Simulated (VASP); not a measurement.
Write the native input for VASP 6.6.1 that does the following.

- Task: single point
- Functional: revPBE
- Potentials or basis: VASP PAW PBE potentials, release 64 (Ni)
- Cutoff: 520 eV
- k mesh: 16 × 16 × 9
- Occupations: fermi-dirac, width 0.1 eV
- Spin: no spin polarisation
- Dipole correction: no
- Further INCAR settings: ALGO = Normal; EDIFF = 1e-06; NBANDS = 17

The structure of Ni lies in POSCAR:

```
Ni
1.0
    2.3955291945      0.0000000000      0.0000000000
   -1.1977645973      2.0745891380      0.0000000000
    0.0000000000      0.0000000000      3.9381361493
Ni
2
Direct
    0.3333333333      0.6666666667      0.2500000000
    0.6666666667      0.3333333333      0.7500000000
```

This cell differs from its parent crystal: volume scaled by 0.88.

The input as run:

INCAR

```
SYSTEM = Ni
ALGO = Normal ; EDIFF = 1E-6
ENCUT = 520 ; GGA = RE
ISIF = 2 ; ISMEAR = -1
LASPH = .True. ; LCHARG = .False.
LREAL = .False. ; LWAVE = .False.
NBANDS = 17 ; NELM = 100
PREC = Accurate ; SIGMA = 0.1
```

KPOINTS

```
k-points
0
Gamma
  16 16 9
  0 0 0
```

Potentials or basis: VASP PAW PBE potentials, release 64 (Ni).

The run is started by

```console
$ cat potpaw_PBE.64/Ni/POTCAR > POTCAR
$ mpirun -np 1 vasp_std > vasp.out
```

It gave:

The pressure is 32.3 GPa and the band gap on the k mesh is zero (band 10 reaches 11.05 eV, above the bottom of band 11 at 10.48 eV).

Caveat: the PAW data sets were made with another functional, which shifts forces and pressure a little; the run has no spin polarisation.

It took 31 s on 1 thread of AMD EPYC 9R45 (Zen 5), with other jobs on the host, peak memory 0.12 GiB.
